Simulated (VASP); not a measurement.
Write the native input for VASP 6.6.1 that does the following.

```yaml
Task: single point
Functional: PBEsol
Potentials_or_basis: VASP PAW PBE potentials, release 64 (Si, O)
Cutoff: 600 eV
k_mesh: 9 × 9 × 6
Occupations: gaussian, width 0.02 eV
Spin: no spin polarisation
Dipole_correction: no
Further_INCAR_settings: ALGO = Normal; EDIFF = 1e-06; NBANDS = 34
```

The structure of SiO2 lies in POSCAR:

```
SiO2
1.0
    4.9507214387      0.0000000000      0.0000000000
   -2.4753607194      4.2874505330      0.0000000000
    0.0000000000      0.0000000000      5.4415869096
Si O
3 6
Direct
    0.5295541230      0.0000000000      0.3333333333
    0.0000000000      0.5295541230      0.6666666667
    0.4704458770      0.4704458770      0.0000000000
    0.4125707795      0.1458040151      0.1189719499
    0.8541959849      0.2667667643      0.4523052833
    0.7332332357      0.5874292205      0.7856386166
    0.1458040151      0.4125707795      0.8810280501
    0.2667667643      0.8541959849      0.5476947167
    0.5874292205      0.7332332357      0.2143613834
```

These files were run (other wordings do the same):

INCAR

```
SYSTEM = SiO2
ALGO = Normal ; EDIFF = 1E-6
ENCUT = 600 ; GGA = PS
GGA_COMPAT = .FALSE. ; ISIF = 2
ISMEAR = 0 ; LASPH = .TRUE.
LCHARG = .FALSE. ; LREAL = .FALSE.
LWAVE = .FALSE. ; NBANDS = 34
NELM = 120 ; PREC = Accurate
SIGMA = 0.02
```

KPOINTS

```
k-points
0
G
  9 9 6
  0 0 0
```

Potentials or basis: VASP PAW PBE potentials, release 64 (Si, O).

The run is started by

```sh
$ cat potpaw_PBE.64/Si/POTCAR potpaw_PBE.64/O/POTCAR > POTCAR
$ mpirun -np 1 vasp_std > vasp.out
```

Results of the run:

| Item | Value |
| --- | --- |
| Pressure | 0.2 GPa |
| Largest force | 0.016 eV/Å |
| Band gap on the k mesh | 5.72 eV (least direct gap 6.03 eV) |

Caveat: the PAW data sets were made with another functional, which shifts forces and pressure a little.

It took 4.5 min on 1 thread of Oxide Virtual Turin-like Processor, with other jobs on the host, peak memory 0.36 GiB.
